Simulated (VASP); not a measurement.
# Ag in VASP: single point with PBE

Aim: the single point of Ag with PBE.

All numbers are computed with VASP 6.6.1; they aren't measurements. Logs are shortened: lines on timing, memory, paths and dates and some standing lists are left out, and cuts for length are marked.

### Step 1. The cell of the first run

The cell holds a sublattice, 1 atom: a = 3.412 Å, b = 3.412 Å, c = 3.412 Å, α = 90.00°, β = 90.00°, γ = 90.00°.

### Step 2. Single point, PBE

Input file INCAR:

```
SYSTEM = Ag
  PREC = Accurate
  ENCUT = 400
  EDIFF = 1E-6
  ISMEAR = 0
  SIGMA = 0.1
  LREAL = .FALSE.
  LASPH = .TRUE.
  NELM = 120
  ALGO = Normal
  ISIF = 2
  LWAVE = .FALSE.
  LCHARG = .FALSE.
  GGA = PE
  NBANDS = 12
  GGA_COMPAT = .FALSE.
```

Input file KPOINTS:

```
regular mesh
0
G
  10 10 10
  0 0 0
```

Input file POSCAR:

```
Ag
1.0
    3.4120000000      0.0000000000      0.0000000000
    0.0000000000      3.4120000000      0.0000000000
    0.0000000000      0.0000000000      3.4120000000
Ag
1
Direct
    0.0000000000      0.0000000000      0.0000000000
```

Potentials or basis: VASP PAW PBE potentials, release 64 (Ag).

On the command line:

```bash
> cat potpaw_PBE.64/Ag/POTCAR > POTCAR
> mpirun -np 1 vasp_std > vasp.out
```

OUTCAR:

```text
SYSTEM = Ag
   PREC = Accurate
   ENCUT = 400
   EDIFF = 1E-6
   ISMEAR = 0
   LREAL = .FALSE.
   LASPH = .TRUE.
   NELM = 120
   ISIF = 2
   GGA = PE

 ion  position               nearest neighbor table
   1  0.000  0.000  0.000-

  LATTYP: Found a simple cubic cell.
 ALAT       =     3.4120000000

  Lattice vectors:

 A1 = (   3.4120000000,   0.0000000000,   0.0000000000)
 A2 = (   0.0000000000,   3.4120000000,   0.0000000000)
 A3 = (   0.0000000000,   0.0000000000,   3.4120000000)

Analysis of symmetry for initial positions (statically):
=====================================================================
 Subroutine PRICEL returns:
 Original cell was already a primitive cell.

 Routine SETGRP: Setting up the symmetry group for a
 simple cubic supercell.

 Subroutine GETGRP returns: Found 48 space group operations
 (whereof 48 operations were pure point group operations)
 out of a pool of 48 trial point group operations.

The static configuration has the point symmetry O_h .

Analysis of symmetry for dynamics (positions and initial velocities):
=====================================================================
 Subroutine PRICEL returns:
 Original cell was already a primitive cell.

 Routine SETGRP: Setting up the symmetry group for a
 simple cubic supercell.

 Subroutine GETGRP returns: Found 48 space group operations
 (whereof 48 operations were pure point group operations)
 out of a pool of 48 trial point group operations.

The dynamic configuration has the point symmetry O_h .

 Subroutine INISYM returns: Found 48 space group operations
 (whereof 48 operations are pure point group operations),
 and found     1 'primitive' translations

----------------------------------------------------------------------------------------

                                     Primitive cell

  volume of cell :      39.7216

  direct lattice vectors                    reciprocal lattice vectors
     3.412000000  0.000000000  0.000000000     0.293083236  0.000000000  0.000000000
     0.000000000  3.412000000  0.000000000     0.000000000  0.293083236  0.000000000
     0.000000000  0.000000000  3.412000000     0.000000000  0.000000000  0.293083236

  length of vectors
     3.412000000  3.412000000  3.412000000     0.293083236  0.293083236  0.293083236

  position of ions in fractional coordinates (direct lattice)
     0.000000000  0.000000000  0.000000000

  ion indices of the primitive-cell ions
   primitive index   ion index
                 1           1

----------------------------------------------------------------------------------------

 KPOINTS: regular mesh

Automatic generation of k-mesh.
 Grid dimensions read from file:
 generate k-points for:   10   10   10

 Generating k-lattice:

  Cartesian coordinates                     Fractional coordinates (reciprocal lattice)
     0.029308324  0.000000000  0.000000000     0.100000000  0.000000000  0.000000000
     0.000000000  0.029308324  0.000000000     0.000000000  0.100000000  0.000000000
     0.000000000  0.000000000  0.029308324     0.000000000  0.000000000  0.100000000

  Length of vectors
     0.029308324  0.029308324  0.029308324

  Shift w.r.t. Gamma in fractional coordinates (k-lattice)
     0.000000000  0.000000000  0.000000000

 Subroutine IBZKPT returns following result:
 ===========================================

 Found     56 irreducible k-points:

 Following reciprocal coordinates:
            Coordinates               Weight
  0.000000  0.000000  0.000000      1.000000
  0.100000  0.000000  0.000000      6.000000
  0.200000  0.000000  0.000000      6.000000
  0.300000  0.000000  0.000000      6.000000
  0.400000  0.000000  0.000000      6.000000
  0.500000  0.000000  0.000000      3.000000
[... 16 lines left out ...]
  0.200000  0.100000  0.100000     24.000000
  0.300000  0.100000  0.100000     24.000000
 [... further k-points ...]
   k-points           NKPTS =     56   k-points in BZ     NKDIM =     56   number of bands    NBANDS=     12
   number of dos      NEDOS =    301   number of ions     NIONS =      1
   total plane-waves  NPLWV =  13824
   dimension x,y,z NGX =    24 NGY =   24 NGZ =   24
   dimension x,y,z NGXF=    48 NGYF=   48 NGZF=   48
   ions per type =               1
   NGX,Y,Z   is equivalent  to a cutoff of  11.69, 11.69, 11.69 a.u.
   NGXF,Y,Z  is equivalent  to a cutoff of  23.39, 23.39, 23.39 a.u.
 SYSTEM =  Ag
   PREC   = accura    normal or accurate (medium, high low for compatibility)
   ISTART =      0    job   : 0-new  1-cont  2-samecut
   ICHARG =      2    charge: 1-file 2-atom 10-const
   ISPIN  =      1    spin polarized calculation?
   LNONCOLLINEAR =      F non collinear calculations
   LSORBIT =      F    spin-orbit coupling
   LASPH  =      T    aspherical Exc in radial PAW
   ENCUT  =  400.0 eV  29.40 Ry    5.42 a.u.   5.56  5.56  5.56*2*pi/ulx,y,z
   NELM   =    120;   NELMIN=  2; NELMDL= -5     # of ELM steps
   EDIFF  = 0.1E-05   stopping-criterion for ELM
   LREAL  =      F    real-space projection
   EDIFFG = 0.1E-04   stopping-criterion for IOM
   NSW    =      0    number of steps for IOM
   IBRION =     -1    ionic relax: 0-MD 1-quasi-New 2-CG
   NFREE  =      0    steps in history (QN), initial steepest desc. (CG)
   ISIF   =      2    stress and relaxation
   ISYM   =      2    0-nonsym 1-usesym 2-fastsym
   POTIM  = 0.5000    time-step for ionic-motion
   TEBEG  =    0.0;   TEEND  =   0.0 temperature during run
   PSTRESS=    0.0 pullay stress
   NELECT =      11.0000    total number of electrons
   NUPDOWN=      -1.0000    fix difference up-down
   EMIN   =  10.00;   EMAX   =-10.00  energy-range for DOS
   EFERMI =   0.00;   METHOD = LEGACY
   ISMEAR =     0;   SIGMA  =   0.10  broadening in eV -4-tet -1-fermi 0-gaus
   EFERMI_NEDOS =   21; number of points for ismear=-14 and -15
   IALGO  =     38    algorithm
   IMIX   =      4    mixing-type and parameters
     AMIX     =   0.40;   BMIX     =  1.00
     AMIX_MAG =   1.60;   BMIX_MAG =  1.00
  volume/ion in A,a.u.               =      39.72       268.05
  Fermi-wavevector in a.u.,A,eV,Ry     =   1.067079  2.016488 15.492386  1.138658
  Thomas-Fermi vector in A             =   2.202684
   LORBIT       =      0    0 simple, 1 ext, 2 COOP (PROOUT), +10 PAW based schemes
   GGA     = PE    functional components
   LHFCALC =     F    Hartree Fock is set to
   AEXX    =    0.0000 exact exchange contribution
   IVDW    =     0    specifies the selected vdW correction
   LEPSILON=     F    determine dielectric tensor
   LRPA    =     F    only Hartree local field effects (RPA)
 non-spin polarized calculation
 Gauss-broadening in eV      SIGMA  =   0.10
  energy-cutoff  :      400.00
  volume of cell :       39.72
 maximum number of plane-waves:       739
 NGX is ok and might be reduce to    24
   NGX = 11   NGY = 11   NGZ = 11

 number of electron      10.9999993 magnetization

 Free energy of the ion-electron system (eV)
  ---------------------------------------------------
  ext. energy  EPLUGINS =         0.00000000
  ---------------------------------------------------
  free energy    TOTEN  =        -1.56552862 eV

  energy without entropy =       -1.56261274  energy(sigma->0) =       -1.56407068

 E-fermi :   0.9739     XC(G=0):  -7.8163

 val. band max:        0.9126541942   @ k =   0.5000   0.0000   0.0000
 cond. band min:       0.9990804171   @ k =   0.4000   0.3000   0.0000
 fundamental gap:      0.0864262230
 Fermi energy:         0.9739358546

 k-point     1 :       0.0000    0.0000    0.0000
  band No.  band energies     occupation
      1      -2.8962      2.00000
      2      -2.8962      2.00000
      3      -2.5544      2.00000
      4      -1.9977      2.00000
      5      -1.9977      2.00000
      6      -1.9977      2.00000
      7      10.5525      0.00000
      8      10.5525      0.00000
      9      10.5525      0.00000
     10      13.4004      0.00000
     11      13.6454      0.00000
     12      13.6454      0.00000

 k-point     2 :       0.1000    0.0000    0.0000
  band No.  band energies     occupation
      1      -2.8885      2.00000
      2      -2.8525      2.00000
      3      -2.4114      2.00000
      4      -2.0244      2.00000
      5      -2.0244      2.00000
      6      -1.9954      2.00000
      7       9.1048      0.00000
      8      10.7197      0.00000
      9      10.7197      0.00000
     10      13.5507      0.00000
     11      13.7037      0.00000
     12      15.2068      0.00000

 k-point     3 :       0.2000    0.0000    0.0000
  band No.  band energies     occupation
      1      -2.8684      2.00000
      2      -2.7684      2.00000
      3      -2.0934      2.00000
      4      -2.0934      2.00000
      5      -1.9895      2.00000
      6      -1.9479      2.00000
      7       6.9479      0.00000
      8      11.1998      0.00000
      9      11.1998      0.00000
     10      13.7579      0.00000
     11      13.8787      0.00000
     12      17.9191      0.00000
[... 286 lines left out ...]
 k-point    23 :       0.2000    0.1000    0.1000
  band No.  band energies     occupation
      1      -2.7884      2.00000
      2      -2.6930      2.00000
      3      -2.1787      2.00000
      4      -2.1204      2.00000
      5      -2.0453      2.00000
      6      -1.6538      2.00000
      7       7.2332      0.00000
      8       9.8330      0.00000
      9       9.8428      0.00000
     10      15.4724      0.00000
     11      15.5160      0.00000
     12      17.6096      0.00000

 k-point    24 :       0.3000    0.1000    0.1000
  band No.  band energies     occupation
      1      -2.7634      2.00000
      2      -2.5850      2.00000
      3      -2.2482      2.00000
      4      -2.2082      2.00000
      5      -2.0350      2.00000
      6      -0.9053      2.00000
      7       5.1765      0.00000
      8      10.5154      0.00000
      9      10.5189      0.00000
     10      15.2172      0.00000
     11      15.2422      0.00000
     12      17.1944      0.00000

 [... further k-points ...]
[... 5 lines left out ...]
  --------------------------------------------------------------------------------------
  -------------------------------------------------------------------------------------
  Total       -1.6619723     -1.6619723     -1.6619723     -0.0000000      0.0000000     -0.0000000
  in kB      -67.0358767    -67.0358767    -67.0358767     -0.0000000      0.0000000     -0.0000000
  external PRESSURE =     -67.0358767 kB  Pullay stress =       0.0000000 kB

 VOLUME and BASIS-vectors are now :
 -----------------------------------------------------------------------------
  energy-cutoff  :      400.00
  volume of cell :       39.72
      direct lattice vectors                 reciprocal lattice vectors
     3.412000000  0.000000000  0.000000000     0.293083236  0.000000000  0.000000000
     0.000000000  3.412000000  0.000000000     0.000000000  0.293083236  0.000000000
     0.000000000  0.000000000  3.412000000     0.000000000  0.000000000  0.293083236

 POSITION                                       TOTAL-FORCE (eV/Angst)
 -----------------------------------------------------------------------------------
      0.00000      0.00000      0.00000         0.000000      0.000000      0.000000
 -----------------------------------------------------------------------------------
    total drift:                               -0.000000     -0.000000     -0.000000

  FREE ENERGIE OF THE ION-ELECTRON SYSTEM (eV)
  ---------------------------------------------------
  free  energy   TOTEN  =        -1.5655286206 eV

  energy  without entropy=       -1.5626127416  energy(sigma->0) =       -1.56407068
```

Wall time 15 s (1 thread of AMD EPYC 7R43 (Zen 3), shared host); peak memory 0.1 GiB.

Results:

```yaml
Free_energy: -1.5655 eV
Pressure: -6.7 GPa
```
